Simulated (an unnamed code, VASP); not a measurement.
# Two plane-wave programs on Na2Cl

File INCAR:

```
  PREC = Accurate
  ENCUT = 520
  EDIFF = 1E-6
  ISMEAR = -4
  SIGMA = 0.1
  LREAL = F
  LASPH = T
  NELM = 80
  ALGO = Normal
  ISIF = 2
  LWAVE = F
  LCHARG = F
  NBANDS = 18
```

File KPOINTS:

```
regular mesh
0
Gamma
  12 12 12
```

The input POSCAR:

```
Na2Cl
1.0
    1.9123148476      1.1040754920      6.5612086664
   -1.9123148476      1.1040754920      6.5612086664
    0.0000000000     -2.2081509841      6.5612086664
Na Cl
2 1
Direct
    0.7539326548      0.7539326548      0.7539326548
    0.2460673452      0.2460673452      0.2460673452
    0.0000000000      0.0000000000      0.0000000000
```

Input for the unnamed code:

```yaml
crystal:
  lattice:
    - [1.9123148476, 1.104075492, 6.5612086664]
    - [-1.9123148476, 1.104075492, 6.5612086664]
    - [0.0, -2.2081509841, 6.5612086664]
  atoms:
    - { symbol: Na, position: [0.7539326548, 0.7539326548, 0.7539326548] }
    - { symbol: Na, position: [0.2460673452, 0.2460673452, 0.2460673452] }
    - { symbol: Cl, position: [0.0, 0.0, 0.0] }
basis:
  ecutrho_ratio: 12
kpoints:
  mp_grid: { grid: [12, 12, 12] }
hamiltonian:
  xc: lda
  pseudopotentials: { kind: paw, source: jth }
scf:
  occupations: { method: tetrahedron_uncorrected }
output:
  forces: true
  eigenvalues: true
  stress: true
```

Alike in both runs: task single point; functional LDA; k mesh 12 × 12 × 12; no spin polarisation.

```csv
,VASP,unnamed code
version,VASP 6.6.1,unnamed code
potentials or method,"VASP PAW LDA potentials, release 64 (Na_pv, Cl)","scalar-relativistic, plane waves"
plane-wave cutoff (eV),520,1440
occupations,tetrahedron,tetrahedron-uncorrected
valence electrons in the cell,21,25
```

```tsv
	VASP	unnamed code	unnamed code less VASP
gap on the k mesh at the Fermi level (eV)	none	none	-
pressure (GPa)	-0.9	-0.8	+0.14
traceless stress, the component that is largest in VASP (GPa)	-0.06	-0.05	+0.004
rms of the force components (eV/Å)	0.069	0.063	-0.0061
```

LDA's correlation is that of Perdew and Zunger in VASP and of Perdew and Wang (1992) in the unnamed code. Atom by atom the forces differ by 0.006 eV/Å (rms over components). A gap of «none» marks a metal or a gap that the smearing closes. VASP's potentials hold 21 valence electrons a cell and the unnamed code's 25, so a difference there can come from the potentials and not from the codes. The unnamed code's warnings: band table not solved further, radial quadrature taken.

Run times:

- unnamed code: 177 s of wall time on 1 thread of an Arm Neoverse N1, started by `dft run input.yaml --threads 1 --pin off --max-ram 2560MiB --backend cpu --events-out ev --progress --plain --runs-dir out`.

Each time is that of a single run on a host shared with other jobs, which can slow it. A time includes anything else that the run computed. The unnamed code was a development build. These times show the scale of the cost.
